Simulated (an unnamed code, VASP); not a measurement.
## PtC3 in VASP and in the unnamed code

```
CELL_PARAMETERS angstrom
4.80104 0.00000 0.00000
-2.40052 4.15782 0.00000
0.00000 0.00000 3.85358
ATOMIC_POSITIONS crystal
Pt 0.33333 0.66667 0.25000
Pt 0.66667 0.33333 0.75000
C 0.83300 0.66600 0.25000
C 0.16700 0.83300 0.75000
C 0.33400 0.16700 0.25000
C 0.16700 0.33400 0.75000
C 0.83300 0.16700 0.25000
C 0.66600 0.83300 0.75000
```

Alike in both runs: task relaxation of cell and atoms; functional PBE; k mesh 6 × 6 × 4; occupations gaussian, width 0.1 eV; no spin polarisation.

```csv
,VASP,unnamed code
version,VASP 6.6.1,unnamed code
potentials or method,"VASP PAW PBE potentials, release 64 (Pt, C), cutoff 600 eV","scalar-relativistic, plane waves, PAW"
valence electrons in the cell,44,60
```

|  | VASP | unnamed code | unnamed code less VASP |
| --- | --- | --- | --- |
| gap on the k mesh at the Fermi level, each at its own relaxed structure (eV) | none | none | - |
| relaxed volume (Å³/atom) | 12.35 | 16.98 | +4.631 |
| relaxed length of the cell vector where the two differ most in proportion (Å) | 6.188 | 8.572 | +2.3840 |

A gap of «none» marks a metal or a gap that the smearing closes. One of these differences is far larger than is usual between the two programs; its cause wasn't traced. VASP's potentials hold 44 valence electrons a cell and the unnamed code's 60, so a difference there can come from the potentials and not from the codes.

The k mesh is coarse, so the values compare programs but aren't converged. Neither program's run includes spin-orbit coupling. Noted on VASP's run: the volume moved by over 15 %.

Time and hardware:

- unnamed code: 211 s of wall time on 1 thread of an Arm Neoverse V1, started by `dft run input.yaml --threads 1 --pin off --max-ram 2560MiB --backend cpu --events-out ev --progress --plain --runs-dir out`.

Each run was timed once on a shared host, so it is rough. The unnamed code's time covers its whole relaxation, of 40 steps. The unnamed code was a development build. These times show the scale of the cost.
